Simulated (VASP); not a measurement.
## W: single point with PBEsol

W, a slab with vacuum:

```
W
1.0
     3.15445    0.00000    0.00000
     0.00000    3.15445    0.00000
     0.00000    0.00000   28.61780
W
9
Direct
  0.00000 0.00000 0.27955
  0.50000 0.50000 0.33466
  0.00000 0.00000 0.38977
  0.50000 0.50000 0.44489
  0.00000 0.00000 0.50000
  0.50000 0.50000 0.55511
  0.00000 0.00000 0.61023
  0.50000 0.50000 0.66534
  0.00000 0.00000 0.72045
```

| Item | Value |
| --- | --- |
| Program | VASP 6.6.1 |
| Task | single point |
| Functional | PBEsol |
| Potentials or basis | VASP PAW PBE potentials, release 64 (W_sv) |
| Cutoff | 520 eV |
| k mesh | 17 × 17 × 1 |
| Occupations | methfessel-paxton, width 0.1 eV |
| Spin | no spin polarisation |

```json
{
 "Largest force": "1.730 eV/Å",
 "Band gap on the k mesh": "zero (bands 63 and 64 overlap by 2.14 eV)"
}
```

Forces in eV/Å, atoms in the order of the input:
```
W    0.000  0.000  1.730
W    0.000  0.000 -1.648
W    0.000  0.000 -0.096
W    0.000  0.000  0.056
W    0.000  0.000  0.000
W    0.000  0.000 -0.056
W    0.000  0.000  0.096
W    0.000  0.000  1.648
W    0.000  0.000 -1.730
```

Levels at points of the mesh, in eV from the Fermi level:
| k point | band 60 | band 61 | band 62 | band 63 | band 64 | band 65 | band 66 | band 67 |
| --- | --- | --- | --- | --- | --- | --- | --- | --- |
| (0.00, 0.00, 0.00) | -0.59 | -0.59 | -0.27 | -0.26 | -0.05 | -0.05 | -0.02 | 0.00 |

Run time: 13 min on 4 MPI ranks on Intel(R) Xeon(R) Platinum 8259CL CPU @ 2.50GHz (Skylake/Cascade Lake) (shared host), peak memory 0.76 GiB a rank.

Caveat: the PAW data sets were made with another functional, which shifts forces and pressure a little; spin-orbit coupling is left out, which moves the levels of the heavy elements.
